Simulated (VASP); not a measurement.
A run of VASP 6.6.1 is set up as follows.

Contents of INCAR:

```
SYSTEM = K3HO
PREC = Accurate
ENCUT = 600
EDIFF = 1E-6
ISMEAR = -1
SIGMA = 0.02
LREAL = .False.
LASPH = .True.
NELM = 120
ALGO = Normal
ISIF = 2
LWAVE = .False.
LCHARG = .False.
NBANDS = 25
GGA_COMPAT = .False.
```

KPOINTS

```
Automatic mesh
0
Gamma
  6 6 6
  0 0 0
```

Contents of POSCAR:

```
K3HO
1.0
    5.0930000000      0.0000000000      0.0000000000
    0.0000000000      5.0930000000      0.0000000000
    0.0000000000      0.0000000000      5.0930000000
H O K
1 1 3
Direct
    0.0000000000      0.0000000000      0.0000000000
    0.5000000000      0.5000000000      0.5000000000
    0.5000000000      0.5000000000      0.0000000000
    0.5000000000      0.0000000000      0.5000000000
    0.0000000000      0.5000000000      0.5000000000
```

Potentials or basis: VASP PAW LDA potentials, release 64 (H, O, K_sv).

The run is started by

```console
$ cat potpaw_LDA.64/H/POTCAR potpaw_LDA.64/O/POTCAR potpaw_LDA.64/K_sv/POTCAR > POTCAR
$ mpirun -np 1 vasp_std > vasp.out
```

Question: What does it give for the pressure?

Answer: -0.9 GPa.

Question: Predict the band gap on the k mesh.

Answer: 1.53 eV (least direct gap 1.63 eV).

A k mesh can miss the band edges.

Timing: the LDA single point behind this (5 atoms in its input) took 1.7 min (wall time) on one MPI rank of Intel Xeon (Emerald Rapids). The host was shared, so the time is rough.
